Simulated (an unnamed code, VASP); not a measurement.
## One calculation of Zn, two programs

The input INCAR:

```
SYSTEM = Zn
ALGO = Normal
EDIFF = 1E-6
ENCUT = 520
GGA = PE
ISIF = 2
ISMEAR = -1
LASPH = .TRUE.
LCHARG = .FALSE.
LREAL = .FALSE.
LWAVE = .FALSE.
NBANDS = 19
NELM = 60
PREC = Accurate
SIGMA = 0.05
```

File KPOINTS:

```
k-points
0
G
  13 13 6
  0 0 0
```

File POSCAR:

```
Zn
1.0
    2.6700000000      0.0000000000      0.0000000000
   -1.3350000000      2.3122878281      0.0000000000
    0.0000000000      0.0000000000      4.9660000000
Zn
2
Direct
    0.3333333333      0.6666666667      0.2500000000
    0.6666666667      0.3333333333      0.7500000000
```

Input for the unnamed code:

```yaml
crystal:
  lattice:
    - [2.67, 0.0, 0.0]
    - [-1.335, 2.3122878281, 0.0]
    - [0.0, 0.0, 4.966]
  atoms:
    - { symbol: Zn, position: [0.3333333333, 0.6666666667, 0.25] }
    - { symbol: Zn, position: [0.6666666667, 0.3333333333, 0.75] }
kpoints:
  mp_grid: { grid: [13, 13, 6] }
scf:
  occupations: { method: fermi_dirac, width: 0.05 }
hamiltonian:
  xc: pbe
  pseudopotentials: { kind: all_electron, lapw: { basis_error: 0.001 } }
output:
  forces: true
  stress: true
  eigenvalues: true
  populations: true
```

Alike in both runs: task single point; functional PBE; k mesh 13 × 13 × 6; occupations fermi-dirac, width 0.05 eV; no spin polarisation.

|  | VASP | unnamed code |
| --- | --- | --- |
| version | VASP 6.6.1 | unnamed code |
| potentials or method | VASP PAW PBE potentials, release 64 (Zn), cutoff 520 eV | all-electron LAPW, scalar-relativistic |

The unnamed code gave:

* pressure (GPa): -1.0
* traceless stress, the component that is largest in VASP (GPa): 0.57

Problem. What did VASP give for the same quantities?

Solution. Pressure (GPa): -0.7; traceless stress, the component that is largest in VASP (GPa): 0.45.

The unnamed code ran all-electron here, and VASP with PAW potentials.

How long it took:

|  | unnamed code | VASP |
| --- | --- | --- |
| wall time | 9.8 s | not given |
| run on | 1 thread | 1 core |
| processor | Intel Xeon 6975P-C (Granite Rapids) | Intel Xeon 8259CL |
| launch command | `dft run input.yaml --threads 1 --pin off --max-ram 2048MiB --backend cpu --events-out ev --progress --plain --runs-dir out` | `mpirun -np 1 vasp_std > vasp.out` |

Each run was timed once on a shared host, so it is rough. A time includes anything else that the run computed. The unnamed code was a development build. These times show the scale of the cost.
